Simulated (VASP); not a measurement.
The system is SnO.

```
CELL_PARAMETERS angstrom
3.81370 0.00000 0.00000
0.00000 3.81370 0.00000
0.00000 0.00000 4.88691
ATOMIC_POSITIONS crystal
Sn 0.50000 0.00000 0.76463
Sn 0.00000 0.50000 0.23537
O 0.00000 0.00000 0.00000
O 0.50000 0.50000 0.00000
```

Base run:

```yaml
Program: VASP 6.6.1
Functional: BLYP
Potentials_or_basis: VASP PAW PBE potentials, release 64 (Sn_d, O_h)
Cutoff: 1340 eV
k_mesh: 7 × 7 × 6
Occupations: fermi-dirac, width 0.05 eV
Spin: no spin polarisation
```

Its results: band gap on the k mesh 0.58 eV (least direct gap 2.20 eV); pressure 8.4 GPa; largest force 0.643 eV/Å.

Problem. The run is repeated on the same cell with these changes: functional from BLYP to B3LYP5; cutoff from 1340 eV to 1000 eV; k mesh from 7 × 7 × 6 to 4 × 4 × 3. What comes out?

Solution. Band gap on the k mesh 1.23 eV (least direct gap 3.31 eV); pressure 4.2 GPa; largest force 0.090 eV/Å.

Several settings changed at once.

Caveats: some runs use coarse meshes; the PAW data sets were made with another functional, which shifts forces and pressure a little; spin-orbit coupling is left out, which moves the levels of the heavy elements; the cell stands under pressure (at least some runs); semilocal functionals underestimate gaps, and a narrow one can read as zero (at least some runs).

A k mesh can miss the band edges.

Wall times with 4 atoms in the input: BLYP single point, 3.9 min on one MPI rank of AMD EPYC 9R45 (Zen 5); B3LYP5 single point, 93 min on one MPI rank of Intel Xeon Platinum 8259CL (Skylake/Cascade Lake). Launch command: `mpirun -np 1 vasp_std > vasp.out`. Each time covers all that its run computed. The hosts were shared with other jobs, which can slow a run.
